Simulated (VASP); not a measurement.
Input of a VASP 6.6.1 run:

INCAR

```
SYSTEM = Al
ALGO = Normal ; EDIFF = 1E-6
ENCUT = 500 ; GGA = CA
GGA_COMPAT = .False. ; ISIF = 2
ISMEAR = 0 ; LASPH = .True.
LCHARG = .False. ; LREAL = .False.
LWAVE = .False. ; NBANDS = 8
NELM = 120 ; PREC = Accurate
SIGMA = 0.05
```

File KPOINTS:

```
k-points
0
Gamma
  20 20 20
  0 0 0
```

The input POSCAR:

```
Al
1.0
    1.6049626007      1.6049626007      1.6049626007
   -1.6049626007      1.6049626007      1.6049626007
   -1.6049626007     -1.6049626007      1.6049626007
Al
1
Direct
    0.0000000000      0.0000000000      0.0000000000
```

Potentials or basis: VASP PAW LDA potentials, release 64 (Al).

Launch:

```console
$ cat potpaw_LDA.64/Al/POTCAR > POTCAR
$ mpirun -np 1 vasp_std > vasp.out
```

(1) Predict the pressure.

(2) Estimate the band gap on the k mesh.

## Answers

(1) -1.3 GPa.

(2) zero (an odd number of electrons rules out a gap without spin polarisation).

Time and hardware: the LDA single point behind this needed 25 s (wall time) on one MPI rank of Intel Xeon (Emerald Rapids). The host was shared, so the time is rough.
